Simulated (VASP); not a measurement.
Cr:

```xyz
2
Lattice="2.5693 0.0000 0.0000 -1.2846 2.2250 0.0000 0.0000 0.0000 4.1956" Properties=species:S:1:pos:R:3 pbc="T T T"
Cr    0.0000    1.4834    1.0489
Cr    1.2846    0.7417    3.1467
```

This isn't the form of Cr at room conditions, which is bcc.

- Program: VASP 6.6.1
- Task: relaxation of cell and atoms
- Functional: PBE
- Potentials or basis: VASP PAW PBE potentials, release 64 (Cr_pv)
- Cutoff: 600 eV
- k mesh: 14 × 14 × 8
- Occupations: fermi-dirac, width 0.1 eV
- Spin: no spin polarisation

At the start: pressure -1.9 GPa; volume 11.99 Å³/atom.

Q: Where does the relaxation end?

A: Over 10 steps the energy falls by 38.8 meV/atom and the volume is 11.90 Å³/atom (-0.8 %); space group P6_3/mmc (No. 194, to 0.1 Å) before and after.

The path:
```
step  energy change (eV)  largest force (eV/Å)  pressure (GPa)  volume (Å³)
   1              0.0000                0.0000           -1.92        23.99
   2             -0.0483                0.0000            3.00        23.48
   3             -0.0590                0.0000            6.83        23.14
   4             -0.0732                0.0000            3.62        23.47
   5             -0.0733                0.0000            3.29        23.49
   6             -0.0774                0.0000            0.75        23.73
   7             -0.0776                0.0000            0.34        23.78
   8             -0.0776                0.0000           -0.10        23.81
   9             -0.0776                0.0000            0.17        23.80
  10             -0.0777                0.0000           -0.01        23.80
```

Final structure:
```xyz
2
Lattice="2.4876 0.0000 0.0000 -1.2438 2.1543 0.0000 0.0000 0.0000 4.4419" Properties=species:S:1:pos:R:3 pbc="T T T"
Cr    0.0000    1.4362    1.1105
Cr    1.2438    0.7181    3.3315
```

Caveat: the run has no spin polarisation.

Time and hardware: the PBE cell relaxation behind this (2 atoms in its input) took 7.6 min on one MPI rank of Intel Xeon 8259CL. Launch command: `mpirun -np 1 vasp_std > vasp.out`. The host was shared with other jobs, which can slow a run.
